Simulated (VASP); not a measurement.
# Hf3ZrTe8 (P2/m) in VASP: single point with PBE

Aim: the single point of Hf3ZrTe8 with PBE.

Everything below comes from runs of VASP 6.6.1. Logs are shortened: lines on timing, memory, paths and dates and some standing lists are left out, and cuts for length are marked.

**1. The cell of the first run**

The structure is monoclinic, space group P2/m (No. 10). Conventional cell: a = 9.944 Å, b = 3.969 Å, c = 9.951 Å, α = 90.00°, β = 92.16°, γ = 90.00°. Zr (site symmetry 2/m) has 6 Te at 2.92 Å within 3.8 Å. Hf (site symmetry m) has 6 Te at 2.89 to 2.91 Å within 3.8 Å. Hf (site symmetry 2/m) has 6 Te at 2.90 Å within 3.8 Å. Te (site symmetry m) has 3 Hf at 2.90 to 2.91 Å within 3.8 Å. Te (site symmetry m) has 3 Hf at 2.90 Å within 3.8 Å. Within 3.8 Å of Te (site symmetry m) lie 1 Hf at 2.89 Å and 2 Zr at 2.92 Å. Te (site symmetry m) has 2 Hf at 2.90 Å and 1 Zr at 2.92 Å within 3.8 Å.

**2. Single point, PBE**

The input, INCAR:

```
SYSTEM = Hf3ZrTe8
PREC = Accurate
ENCUT = 520
EDIFF = 1E-6
ISMEAR = 0
SIGMA = 0.1
LREAL = .False.
LASPH = .True.
NELM = 60
ALGO = Fast
ISIF = 2
LWAVE = .False.
LCHARG = .True.
GGA = PE
LELF = .True.
LVHAR = .True.
NBANDS = 57
```

The input, KPOINTS:

```
Automatic mesh
0
Gamma
  4 10 4
  0 0 0
```

The input, POSCAR:

```
Hf3ZrTe8
1.0
    9.9439575250      0.0000000000      0.0540206635
    0.0000000000      3.9691635186      0.0000000000
   -0.4290599160      0.0000000000      9.9419002111
Zr Hf Te
1 3 8
Direct
    0.5000000000      0.5000000000      0.5000000000
    0.7494412074      0.0000000000      0.7492480855
    0.0000000000      0.5000000000      0.0000000000
    0.2505587926      0.0000000000      0.2507519145
    0.7928633721      0.0000000000      0.0398062256
    0.0427564221      0.5000000000      0.2898016256
    0.2901859387      0.0000000000      0.5401044600
    0.5430363074      0.5000000000      0.7916956765
    0.4569636926      0.5000000000      0.2083043235
    0.7098140613      0.0000000000      0.4598955400
    0.9572435779      0.5000000000      0.7101983744
    0.2071366279      0.0000000000      0.9601937744
```

Potentials or basis: VASP PAW PBE potentials, release 64 (Zr_sv, Hf_pv, Te).

Command:

```
cat potpaw_PBE.64/Zr_sv/POTCAR potpaw_PBE.64/Hf_pv/POTCAR potpaw_PBE.64/Te/POTCAR > POTCAR
mpirun -np 1 vasp_std > vasp.out
```

OUTCAR:

```text
SYSTEM = Hf3ZrTe8
   PREC = Accurate
   ENCUT = 520
   EDIFF = 1E-6
   ISMEAR = 0
   LREAL = .False.
   LASPH = .True.
   NELM = 60
   ISIF = 2
   GGA = PE

 ion  position               nearest neighbor table
   1  0.500  0.500  0.500-   7 2.92  10 2.92   7 2.92  10 2.92   9 2.92   8 2.92
   2  0.749  0.000  0.749-  10 2.89   8 2.90   8 2.90  11 2.90  11 2.90   5 2.91
   3  0.000  0.500  0.000-   5 2.90  12 2.90   5 2.90  12 2.90  11 2.90   6 2.90
   4  0.251  0.000  0.251-   7 2.89   9 2.90   9 2.90   6 2.90   6 2.90  12 2.91
   5  0.793  0.000  0.040-   3 2.90   3 2.90   2 2.91
   6  0.043  0.500  0.290-   3 2.90   4 2.90   4 2.90
   7  0.290  0.000  0.540-   4 2.89   1 2.92   1 2.92
   8  0.543  0.500  0.792-   2 2.90   2 2.90   1 2.92
   9  0.457  0.500  0.208-   4 2.90   4 2.90   1 2.92
  10  0.710  0.000  0.460-   2 2.89   1 2.92   1 2.92
  11  0.957  0.500  0.710-   3 2.90   2 2.90   2 2.90
  12  0.207  0.000  0.960-   3 2.90   3 2.90   4 2.91

  LATTYP: Found a simple monoclinic cell.
 ALAT       =     9.9441042579
 B/A-ratio  =     0.3991474160
 C/A-ratio  =     1.0007089686
 COS(beta)  =    -0.0376885819

  Lattice vectors:

 A1 = (   9.9439575250,   0.0000000000,   0.0540206635)
 A2 = (   0.0000000000,   3.9691635186,   0.0000000000)
 A3 = (  -0.4290599160,   0.0000000000,   9.9419002111)

Analysis of symmetry for initial positions (statically):
=====================================================================
 Subroutine PRICEL returns:
 Original cell was already a primitive cell.

 Routine SETGRP: Setting up the symmetry group for a
 simple monoclinic supercell.

 Subroutine GETGRP returns: Found  4 space group operations
 (whereof  4 operations were pure point group operations)
 out of a pool of  4 trial point group operations.

The static configuration has the point symmetry C_2h.

Analysis of symmetry for dynamics (positions and initial velocities):
=====================================================================
 Subroutine PRICEL returns:
 Original cell was already a primitive cell.

 Routine SETGRP: Setting up the symmetry group for a
 simple monoclinic supercell.

 Subroutine GETGRP returns: Found  4 space group operations
 (whereof  4 operations were pure point group operations)
 out of a pool of  4 trial point group operations.

The dynamic configuration has the point symmetry C_2h.

 Subroutine INISYM returns: Found  4 space group operations
 (whereof  4 operations are pure point group operations),
 and found     1 'primitive' translations

----------------------------------------------------------------------------------------

                                     Primitive cell

  volume of cell :     392.4908

  direct lattice vectors                    reciprocal lattice vectors
     9.943957525  0.000000000  0.054020664     0.100540012  0.000000000  0.004338978
     0.000000000  3.969163519  0.000000000     0.000000000  0.251942253  0.000000000
    -0.429059916  0.000000000  9.941900211    -0.000546298  0.000000000  0.100560817

  length of vectors
     9.944104258  3.969163519  9.951154316     0.100633596  0.251942253  0.100562301

  position of ions in fractional coordinates (direct lattice)
     0.500000000  0.500000000  0.500000000
     0.749441207  0.000000000  0.749248085
     0.000000000  0.500000000  0.000000000
     0.250558793  0.000000000  0.250751915
     0.792863372  0.000000000  0.039806226
     0.042756422  0.500000000  0.289801626
     0.290185939  0.000000000  0.540104460
     0.543036307  0.500000000  0.791695676
     0.456963693  0.500000000  0.208304324
     0.709814061  0.000000000  0.459895540
     0.957243578  0.500000000  0.710198374
     0.207136628  0.000000000  0.960193774

  ion indices of the primitive-cell ions
   primitive index   ion index
                 1           1
                 2           2
                 3           3
                 4           4
                 5           5
                 6           6
                 7           7
                 8           8
                 9           9
                10          10
                11          11
                12          12

----------------------------------------------------------------------------------------

 KPOINTS: Automatic mesh

Automatic generation of k-mesh.
 Grid dimensions read from file:
 generate k-points for:    4   10    4

 Generating k-lattice:

  Cartesian coordinates                     Fractional coordinates (reciprocal lattice)
     0.025135003  0.000000000  0.001084745     0.250000000  0.000000000  0.000000000
     0.000000000  0.025194225  0.000000000     0.000000000  0.100000000  0.000000000
    -0.000136574  0.000000000  0.025140204     0.000000000  0.000000000  0.250000000

  Length of vectors
     0.025158399  0.025194225  0.025140575

  Shift w.r.t. Gamma in fractional coordinates (k-lattice)
     0.000000000  0.000000000  0.000000000

 Subroutine IBZKPT returns following result:
 ===========================================

 Found     60 irreducible k-points:

 Following reciprocal coordinates:
            Coordinates               Weight
  0.000000  0.000000  0.000000      1.000000
  0.250000  0.000000  0.000000      2.000000
  0.500000  0.000000  0.000000      1.000000
  0.000000  0.100000  0.000000      2.000000
  0.250000  0.100000  0.000000      4.000000
  0.500000  0.100000  0.000000      2.000000
[... 16 lines left out ...]
  0.000000  0.100000  0.250000      4.000000
  0.250000  0.100000  0.250000      4.000000
 [... further k-points ...]
   k-points           NKPTS =     60   k-points in BZ     NKDIM =     60   number of bands    NBANDS=     57
   number of dos      NEDOS =    301   number of ions     NIONS =     12
   total plane-waves  NPLWV = 192000
   dimension x,y,z NGX =    80 NGY =   30 NGZ =   80
   dimension x,y,z NGXF=   160 NGYF=   60 NGZF=  160
   ions per type =               1   3   8
   NGX,Y,Z   is equivalent  to a cutoff of  13.37, 12.57, 13.36 a.u.
   NGXF,Y,Z  is equivalent  to a cutoff of  26.75, 25.13, 26.73 a.u.
 SYSTEM =  Hf3ZrTe8
   PREC   = accura    normal or accurate (medium, high low for compatibility)
   ISTART =      0    job   : 0-new  1-cont  2-samecut
   ICHARG =      2    charge: 1-file 2-atom 10-const
   ISPIN  =      1    spin polarized calculation?
   LNONCOLLINEAR =      F non collinear calculations
   LSORBIT =      F    spin-orbit coupling
   LASPH  =      T    aspherical Exc in radial PAW
   ENCUT  =  520.0 eV  38.22 Ry    6.18 a.u.  18.49  7.38 18.50*2*pi/ulx,y,z
   NELM   =     60;   NELMIN=  2; NELMDL= -5     # of ELM steps
   EDIFF  = 0.1E-05   stopping-criterion for ELM
   LREAL  =      F    real-space projection
   EDIFFG = 0.1E-04   stopping-criterion for IOM
   NSW    =      0    number of steps for IOM
   IBRION =     -1    ionic relax: 0-MD 1-quasi-New 2-CG
   NFREE  =      0    steps in history (QN), initial steepest desc. (CG)
   ISIF   =      2    stress and relaxation
   ISYM   =      2    0-nonsym 1-usesym 2-fastsym
   POTIM  = 0.5000    time-step for ionic-motion
   TEBEG  =    0.0;   TEEND  =   0.0 temperature during run
   PSTRESS=    0.0 pullay stress
   NELECT =      90.0000    total number of electrons
   NUPDOWN=      -1.0000    fix difference up-down
   EMIN   =  10.00;   EMAX   =-10.00  energy-range for DOS
   EFERMI =   0.00;   METHOD = LEGACY
   ISMEAR =     0;   SIGMA  =   0.10  broadening in eV -4-tet -1-fermi 0-gaus
   EFERMI_NEDOS =   21; number of points for ismear=-14 and -15
   IALGO  =     68    algorithm
   IMIX   =      4    mixing-type and parameters
     AMIX     =   0.40;   BMIX     =  1.00
     AMIX_MAG =   1.60;   BMIX_MAG =  1.00
  volume/ion in A,a.u.               =      32.71       220.72
  Fermi-wavevector in a.u.,A,eV,Ry     =   1.002026  1.893555 13.661025  1.004057
  Thomas-Fermi vector in A             =   2.134487
   LORBIT       =      0    0 simple, 1 ext, 2 COOP (PROOUT), +10 PAW based schemes
   GGA     = PE    functional components
   LHFCALC =     F    Hartree Fock is set to
   AEXX    =    0.0000 exact exchange contribution
   IVDW    =     0    specifies the selected vdW correction
   LEPSILON=     F    determine dielectric tensor
   LRPA    =     F    only Hartree local field effects (RPA)
 non-spin polarized calculation
 RMM-DIIS sequential band-by-band and
 Gauss-broadening in eV      SIGMA  =   0.10
  energy-cutoff  :      520.00
  volume of cell :      392.49
 maximum number of plane-waves:     10608
 NGX is ok and might be reduce to    80
   NGX = 37   NGY = 15   NGZ = 37

 number of electron      89.9999994 magnetization

 Free energy of the ion-electron system (eV)
  ---------------------------------------------------
  ext. energy  EPLUGINS =         0.00000000
  ---------------------------------------------------
  free energy    TOTEN  =       -73.56385129 eV

  energy without entropy =      -73.55128385  energy(sigma->0) =      -73.55756757

 E-fermi :   4.8915     XC(G=0):  -9.1064

 val. band max:        4.8871057239   @ k =  -0.2500   0.5000   0.2500
 cond. band min:       4.8958835620   @ k =  -0.2500   0.0000   0.2500
 fundamental gap:      0.0087778381
 Fermi energy:         4.8915369833

 k-point     1 :       0.0000    0.0000    0.0000
  band No.  band energies     occupation
      1     -44.8366      2.00000
      2     -26.7622      2.00000
      3     -26.7322      2.00000
      4     -26.7211      2.00000
      5     -26.7161      2.00000
      6     -26.7104      2.00000
[... 49 lines left out ...]
     56       7.3767      0.00000
     57       7.9680      0.00000

 k-point     2 :       0.2500    0.0000    0.0000
  band No.  band energies     occupation
      1     -44.8366      2.00000
      2     -26.7622      2.00000
      3     -26.7323      2.00000
      4     -26.7211      2.00000
      5     -26.7161      2.00000
      6     -26.7104      2.00000
[... 1314 lines left out ...]
      1     -44.8363      2.00000
      2     -26.7609      2.00000
      3     -26.7339      2.00000
      4     -26.7233      2.00000
      5     -26.7184      2.00000
      6     -26.7127      2.00000
[... 49 lines left out ...]
     56       7.3120      0.00000
     57       7.3652      0.00000

 [... further k-points ...]

------------------------ aborting loop because EDIFF is reached ----------------------------------------

  FORCE on cell =-STRESS in cart. coord.  units (eV):
  Direction    XX          YY          ZZ          XY          YZ          ZX
  --------------------------------------------------------------------------------------
  -------------------------------------------------------------------------------------
  Total       -0.2497121     -0.2940942     -0.2786218      0.0000000      0.0000000     -0.0071292
  in kB       -1.0193437     -1.2005152     -1.1373554      0.0000000      0.0000000     -0.0291020
  external PRESSURE =      -1.1190714 kB  Pullay stress =       0.0000000 kB

 VOLUME and BASIS-vectors are now :
 -----------------------------------------------------------------------------
  energy-cutoff  :      520.00
  volume of cell :      392.49
      direct lattice vectors                 reciprocal lattice vectors
     9.943957525  0.000000000  0.054020664     0.100540012  0.000000000  0.004338978
     0.000000000  3.969163519  0.000000000     0.000000000  0.251942253  0.000000000
    -0.429059916  0.000000000  9.941900211    -0.000546298  0.000000000  0.100560817

 POSITION                                       TOTAL-FORCE (eV/Angst)
 -----------------------------------------------------------------------------------
      4.75745      1.98458      4.99796        -0.000000      0.000000      0.000000
      7.13094      0.00000      7.48944         0.000178      0.000000      0.001049
      0.00000      1.98458      0.00000         0.000000      0.000000      0.000000
      2.38396      0.00000      2.50649        -0.000178      0.000000     -0.001049
      7.86712      0.00000      0.43858         0.014028      0.000000     -0.011858
      0.30083      1.98458      2.88349         0.014406      0.000000     -0.011154
      2.65386      0.00000      5.38534        -0.012352      0.000000     -0.007513
      5.06025      1.98458      7.90029         0.015758     -0.000000      0.005817
      4.45465      1.98458      2.09563        -0.015758      0.000000     -0.005817
      6.86104      0.00000      4.61058         0.012352     -0.000000      0.007513
      9.21407      1.98458      7.11243        -0.014406      0.000000      0.011154
      1.64778      0.00000      9.55734        -0.014028      0.000000      0.011858
 -----------------------------------------------------------------------------------
    total drift:                                0.000000     -0.000000     -0.000000

  FREE ENERGIE OF THE ION-ELECTRON SYSTEM (eV)
  ---------------------------------------------------
  free  energy   TOTEN  =       -73.5638512874 eV

  energy  without entropy=      -73.5512838539  energy(sigma->0) =      -73.55756757
```

It took 68 min on 1 thread of Oxide Virtual Turin-like, shared host; peak memory 1.2 GiB.

What came out:

```
Free energy            : -73.5639 eV
Pressure               : -0.1 GPa
Largest force          : 0.018 eV/Å
Band gap on the k mesh : zero (bands 45 and 46 overlap by 0.49 eV)
```

Forces in eV/Å, atoms in the order of the input:
```
Zr   0.000  0.000  0.000
Hf   0.000  0.000  0.001
Hf   0.000  0.000  0.000
Hf   0.000  0.000 -0.001
Te   0.014  0.000 -0.012
Te   0.014  0.000 -0.011
Te  -0.012  0.000 -0.008
Te   0.016  0.000  0.006
Te  -0.016  0.000 -0.006
Te   0.012  0.000  0.008
Te  -0.014  0.000  0.011
Te  -0.014  0.000  0.012
```

Caveat: spin-orbit coupling is left out, which moves the levels of the heavy elements.
